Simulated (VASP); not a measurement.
A run of VASP 6.6.1 is set up as follows.

INCAR

```
ALGO     = Normal         # electronic algorithm
EDIFF    = 1E-6           # SCF threshold, eV
ENCUT    = 600            # plane-wave cutoff, eV
GGA      = PE             # functional
GGA_COMPAT= F            
ISIF     = 2              # what is computed and relaxed
ISMEAR   = 0              # smearing method
LASPH    = T              # aspherical terms in the spheres
LCHARG   = F              # write CHGCAR
LREAL    = F              # projectors in reciprocal space
LWAVE    = F              # write WAVECAR
NBANDS   = 26             # bands
NELM     = 120            # most SCF steps
PREC     = Accurate       # precision mode
SIGMA    = 0.02           # smearing width, eV
```

The input KPOINTS:

```
k-points
0
Gamma
  12 12 6
```

POSCAR

```
GaN
1.0
    3.2186220964      0.0000000000      0.0000000000
   -1.6093110482      2.7874085006      0.0000000000
    0.0000000000      0.0000000000      5.2435440906
Ga N
2 2
Direct
    0.3333333333      0.6666666667      0.0001330967
    0.6666666667      0.3333333333      0.5001330967
    0.3333333333      0.6666666667      0.3768669033
    0.6666666667      0.3333333333      0.8768669033
```

Potentials or basis: VASP PAW PBE potentials, release 64 (Ga_d, N).

Run with:

```bash
$ cat potpaw_PBE.64/Ga_d/POTCAR potpaw_PBE.64/N/POTCAR > POTCAR
$ mpirun -np 1 vasp_std > vasp.out
```

Task: Estimate the pressure.

Result: 0.0 GPa.

Task: Predict the band gap on the k mesh.

Result: 1.71 eV.

Cost: the PBE single point behind this (4 atoms in its input) took 2.6 min of wall time on one MPI rank of Intel Xeon (Emerald Rapids). The host was shared with other jobs, which can slow a run.
